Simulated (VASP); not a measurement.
# MnO (F-43m) in VASP: single point with PBE

Aim: the single point of MnO with PBE.

All numbers are computed with VASP 6.6.1; they aren't measurements. Logs are shortened: lines on timing, memory, paths and dates and some standing lists are left out, and cuts for length are marked.

**1. The cell of the first run**

It takes space group F-43m (No. 216, cubic). The conventional cell has a = 5.089 Å, b = 5.089 Å, c = 5.089 Å, α = 90.00°, β = 90.00°, γ = 90.00°. Within 2.9 Å of Mn (site symmetry -43m) lie 4 O at 2.20 Å. O (site symmetry -43m) has 4 Mn at 2.20 Å within 2.9 Å.

**2. Single point, PBE, collinear spin, ferromagnetic start**

File INCAR:

```
SYSTEM = MnO
  PREC = Accurate
  ENCUT = 1340
  EDIFF = 1E-6
  ISMEAR = 0
  SIGMA = 0.1
  LREAL = .FALSE.
  LASPH = .TRUE.
  NELM = 200
  ALGO = Normal
  ISIF = 2
  LWAVE = .FALSE.
  LCHARG = .FALSE.
  ISPIN = 2
  MAGMOM = 4 0
  LORBIT = 11
  LMAXMIX = 4
  GGA = PE
  NBANDS = 22
  GGA_COMPAT = .FALSE.
```

File KPOINTS:

```
Automatic mesh
0
G
  6 6 6
  0 0 0
```

File POSCAR:

```
MnO
1.0
    0.0000000000      2.5443376084      2.5443376084
    2.5443376084      0.0000000000      2.5443376084
    2.5443376084      2.5443376084      0.0000000000
Mn O
1 1
Direct
    0.0000000000      0.0000000000      0.0000000000
    0.7500000000      0.7500000000      0.7500000000
```

Potentials or basis: VASP PAW PBE potentials, release 64 (Mn_sv, O_h).

Command:

```bash
$ cat potpaw_PBE.64/Mn_sv/POTCAR potpaw_PBE.64/O_h/POTCAR > POTCAR
$ mpirun -np 1 vasp_std > vasp.out
```

OUTCAR:

```text
SYSTEM = MnO
   PREC = Accurate
   ENCUT = 1340
   EDIFF = 1E-6
   ISMEAR = 0
   LREAL = .FALSE.
   LASPH = .TRUE.
   NELM = 200
   ISIF = 2
   ISPIN = 2
   LORBIT = 11
   GGA = PE

 ion  position               nearest neighbor table
   1  0.000  0.000  0.000-
   2  0.750  0.750  0.750-

  LATTYP: Found a face centered cubic cell.
 ALAT       =     5.0886752168

  Lattice vectors:

 A1 = (   0.0000000000,   2.5443376084,   2.5443376084)
 A2 = (   2.5443376084,   0.0000000000,   2.5443376084)
 A3 = (   2.5443376084,   2.5443376084,   0.0000000000)

Analysis of symmetry for initial positions (statically):
=====================================================================
 Subroutine PRICEL returns:
 Original cell was already a primitive cell.

 Routine SETGRP: Setting up the symmetry group for a
 face centered cubic supercell.

 Subroutine GETGRP returns: Found 24 space group operations
 (whereof 24 operations were pure point group operations)
 out of a pool of 48 trial point group operations.

The static configuration has the point symmetry T_d .

Analysis of symmetry for dynamics (positions and initial velocities):
=====================================================================
 Subroutine PRICEL returns:
 Original cell was already a primitive cell.

 Routine SETGRP: Setting up the symmetry group for a
 face centered cubic supercell.

 Subroutine GETGRP returns: Found 24 space group operations
 (whereof 24 operations were pure point group operations)
 out of a pool of 48 trial point group operations.

The dynamic configuration has the point symmetry T_d .

Analysis of structural, dynamic, and magnetic symmetry:
=====================================================================
 Subroutine PRICEL returns:
 Original cell was already a primitive cell.

 Routine SETGRP: Setting up the symmetry group for a
 face centered cubic supercell.

 Subroutine GETGRP returns: Found 24 space group operations
 (whereof 24 operations were pure point group operations)
 out of a pool of 48 trial point group operations.

The overall configuration has the point symmetry T_d .

 Subroutine INISYM returns: Found 24 space group operations
 (whereof 24 operations are pure point group operations),
 and found     1 'primitive' translations

----------------------------------------------------------------------------------------

                                     Primitive cell

  volume of cell :      32.9423

  direct lattice vectors                    reciprocal lattice vectors
     0.000000000  2.544337608  2.544337608    -0.196514801  0.196514801  0.196514801
     2.544337608  0.000000000  2.544337608     0.196514801 -0.196514801  0.196514801
     2.544337608  2.544337608  0.000000000     0.196514801  0.196514801 -0.196514801

  length of vectors
     3.598236753  3.598236753  3.598236753     0.340373621  0.340373621  0.340373621

  position of ions in fractional coordinates (direct lattice)
     0.000000000  0.000000000  0.000000000
     0.750000000  0.750000000  0.750000000

  ion indices of the primitive-cell ions
   primitive index   ion index
                 1           1
                 2           2

----------------------------------------------------------------------------------------

 KPOINTS: Automatic mesh

Automatic generation of k-mesh.
 Grid dimensions read from file:
 generate k-points for:    6    6    6

 Generating k-lattice:

  Cartesian coordinates                     Fractional coordinates (reciprocal lattice)
    -0.032752467  0.032752467  0.032752467     0.166666667  0.000000000  0.000000000
     0.032752467 -0.032752467  0.032752467     0.000000000  0.166666667  0.000000000
     0.032752467  0.032752467 -0.032752467     0.000000000  0.000000000  0.166666667

  Length of vectors
     0.056728937  0.056728937  0.056728937

  Shift w.r.t. Gamma in fractional coordinates (k-lattice)
     0.000000000  0.000000000  0.000000000

 Subroutine IBZKPT returns following result:
 ===========================================

 Found     16 irreducible k-points:

 Following reciprocal coordinates:
            Coordinates               Weight
  0.000000  0.000000  0.000000      1.000000
  0.166667  0.000000  0.000000      8.000000
  0.333333  0.000000  0.000000      8.000000
  0.500000  0.000000  0.000000      4.000000
  0.166667  0.166667  0.000000      6.000000
  0.333333  0.166667  0.000000     24.000000
[... 8 lines left out ...]
 -0.333333  0.333333  0.166667     24.000000
 -0.333333  0.500000  0.166667     12.000000
   k-points           NKPTS =     16   k-points in BZ     NKDIM =     16   number of bands    NBANDS=     22
   number of dos      NEDOS =    301   number of ions     NIONS =      2
   total plane-waves  NPLWV = 110592
   dimension x,y,z NGX =    48 NGY =   48 NGZ =   48
   dimension x,y,z NGXF=    96 NGYF=   96 NGZF=   96
   ions per type =               1   1
   NGX,Y,Z   is equivalent  to a cutoff of  22.18, 22.18, 22.18 a.u.
   NGXF,Y,Z  is equivalent  to a cutoff of  44.35, 44.35, 44.35 a.u.
 SYSTEM =  MnO
   PREC   = accura    normal or accurate (medium, high low for compatibility)
   ISTART =      0    job   : 0-new  1-cont  2-samecut
   ICHARG =      2    charge: 1-file 2-atom 10-const
   ISPIN  =      2    spin polarized calculation?
   LNONCOLLINEAR =      F non collinear calculations
   LSORBIT =      F    spin-orbit coupling
   LASPH  =      T    aspherical Exc in radial PAW
   ENCUT  = 1340.0 eV  98.49 Ry    9.92 a.u.  10.74 10.74 10.74*2*pi/ulx,y,z
   NELM   =    200;   NELMIN=  2; NELMDL= -5     # of ELM steps
   EDIFF  = 0.1E-05   stopping-criterion for ELM
   LREAL  =      F    real-space projection
   EDIFFG = 0.1E-04   stopping-criterion for IOM
   NSW    =      0    number of steps for IOM
   IBRION =     -1    ionic relax: 0-MD 1-quasi-New 2-CG
   NFREE  =      0    steps in history (QN), initial steepest desc. (CG)
   ISIF   =      2    stress and relaxation
   ISYM   =      2    0-nonsym 1-usesym 2-fastsym
   POTIM  = 0.5000    time-step for ionic-motion
   TEBEG  =    0.0;   TEEND  =   0.0 temperature during run
   PSTRESS=    0.0 pullay stress
   NELECT =      21.0000    total number of electrons
   NUPDOWN=      -1.0000    fix difference up-down
   EMIN   =  10.00;   EMAX   =-10.00  energy-range for DOS
   EFERMI =   0.00;   METHOD = LEGACY
   ISMEAR =     0;   SIGMA  =   0.10  broadening in eV -4-tet -1-fermi 0-gaus
   EFERMI_NEDOS =   21; number of points for ismear=-14 and -15
   IALGO  =     38    algorithm
   IMIX   =      4    mixing-type and parameters
     AMIX     =   0.40;   BMIX     =  1.00
     AMIX_MAG =   1.60;   BMIX_MAG =  1.00
  volume/ion in A,a.u.               =      16.47       111.15
  Fermi-wavevector in a.u.,A,eV,Ry     =   1.408953  2.662535 27.009588  1.985149
  Thomas-Fermi vector in A             =   2.531058
   LORBIT       =     11    0 simple, 1 ext, 2 COOP (PROOUT), +10 PAW based schemes
   GGA     = PE    functional components
   LHFCALC =     F    Hartree Fock is set to
   AEXX    =    0.0000 exact exchange contribution
   IVDW    =     0    specifies the selected vdW correction
   LEPSILON=     F    determine dielectric tensor
   LRPA    =     F    only Hartree local field effects (RPA)
 spin polarized calculation
 Gauss-broadening in eV      SIGMA  =   0.10
  energy-cutoff  :     1340.00
  volume of cell :       32.94
 maximum number of plane-waves:      3695
 NGX is ok and might be reduce to    48
   NGX = 21   NGY = 21   NGZ = 21

 number of electron      21.0000000 magnetization       4.9999023

 Free energy of the ion-electron system (eV)
  ---------------------------------------------------
  ext. energy  EPLUGINS =         0.00000000
  ---------------------------------------------------
  free energy    TOTEN  =       -16.23133604 eV

  energy without entropy =      -16.23086140  energy(sigma->0) =      -16.23109872

 E-fermi :   4.7483     XC(G=0):  -9.5517

 val. band max:        4.7096364855   @ k =   0.0000   0.0000   0.0000
 cond. band min:       4.8995686800   @ k =   0.0000   0.0000   0.0000
 fundamental gap:      0.1899321944
 Fermi energy:         4.7482780996

 spin component 1

 k-point     1 :       0.0000    0.0000    0.0000
  band No.  band energies     occupation
      1     -76.7007      1.00000
      2     -45.4431      1.00000
      3     -45.4431      1.00000
      4     -45.4431      1.00000
      5     -13.4042      1.00000
      6       0.0161      1.00000
[... 14 lines left out ...]
     21      21.0172      0.00000
     22      23.0930      0.00000
[... 351 lines left out ...]
 k-point    16 :      -0.3333    0.5000    0.1667
  band No.  band energies     occupation
      1     -76.6997      1.00000
      2     -45.4528      1.00000
      3     -45.4491      1.00000
      4     -45.4475      1.00000
      5     -13.0239      1.00000
      6      -0.4136      1.00000
[... 14 lines left out ...]
     21      24.7968      0.00000
     22      27.9872      0.00000
 Fermi energy:         4.7482780996

 spin component 2

 k-point     1 :       0.0000    0.0000    0.0000
  band No.  band energies     occupation
      1     -71.7890      1.00000
      2     -40.6209      1.00000
      3     -40.6209      1.00000
      4     -40.6209      1.00000
      5     -13.0809      1.00000
      6       1.3013      1.00000
[... 14 lines left out ...]
     21      22.0601      0.00000
     22      24.3046      0.00000
[... 352 lines left out ...]
  band No.  band energies     occupation
      1     -71.7877      1.00000
      2     -40.6347      1.00000
      3     -40.6290      1.00000
      4     -40.6269      1.00000
      5     -12.7156      1.00000
      6       0.4219      1.00000
[... 14 lines left out ...]
     21      25.5171      0.00000
     22      28.9894      0.00000

------------------------ aborting loop because EDIFF is reached ----------------------------------------

  FORCE on cell =-STRESS in cart. coord.  units (eV):
  Direction    XX          YY          ZZ          XY          YZ          ZX
  --------------------------------------------------------------------------------------
  -------------------------------------------------------------------------------------
  Total       -2.8937476     -2.8937476     -2.8937476      0.0000000      0.0000000      0.0000000
  in kB     -140.7398315   -140.7398315   -140.7398315      0.0000000      0.0000000      0.0000000
  external PRESSURE =    -140.7398315 kB  Pullay stress =       0.0000000 kB

 VOLUME and BASIS-vectors are now :
 -----------------------------------------------------------------------------
  energy-cutoff  :     1340.00
  volume of cell :       32.94
      direct lattice vectors                 reciprocal lattice vectors
     0.000000000  2.544337608  2.544337608    -0.196514801  0.196514801  0.196514801
     2.544337608  0.000000000  2.544337608     0.196514801 -0.196514801  0.196514801
     2.544337608  2.544337608  0.000000000     0.196514801  0.196514801 -0.196514801

 POSITION                                       TOTAL-FORCE (eV/Angst)
 -----------------------------------------------------------------------------------
      0.00000      0.00000      0.00000         0.000000      0.000000      0.000000
      3.81651      3.81651      3.81651        -0.000000     -0.000000     -0.000000
 -----------------------------------------------------------------------------------
    total drift:                               -0.000000     -0.000000      0.000000

  FREE ENERGIE OF THE ION-ELECTRON SYSTEM (eV)
  ---------------------------------------------------
  free  energy   TOTEN  =       -16.2313360370 eV

  energy  without entropy=      -16.2308613986  energy(sigma->0) =      -16.23109872

 total charge

# of ion       s       p       d       tot
------------------------------------------
    1        2.116   6.005   4.621  12.743
    2        1.041   2.267   0.000   3.308
--------------------------------------------------
tot          3.158   8.271   4.621  16.050

 magnetization (x)

# of ion       s       p       d       tot
------------------------------------------
    1        0.027   0.021   4.234   4.282
    2        0.015   0.102   0.000   0.118
--------------------------------------------------
tot          0.042   0.123   4.234   4.399
```

Run time: 91 s. Hardware: 1 thread of Intel Xeon 6975P-C (Granite Rapids), shared host; peak memory 0.42 GiB.

What came out:

```
Free energy                                           : -16.2313 eV
Pressure                                              : -14.1 GPa
Band gap on the k mesh                                : zero (filled and empty bands touch)
Net moment                                            : 5.00 μB per cell
Site moments                                          : Mn +4.28; O +0.12 μB
Valence electrons inside the program's atomic spheres : Mn 12.74; O 3.31
```

Caveat: the cell stands under tension; a cell with one magnetic atom can't hold antiferromagnetic order, which such compounds often take; semilocal functionals often make such compounds metallic where correlation or magnetic order opens a gap, which also shifts bond lengths. With open d or f shells a metallic result of PBE can be an artefact of self-interaction; +U or a hybrid may open a gap.

The gap in the log of VASP goes by the Fermi energy; the results here count the filled bands.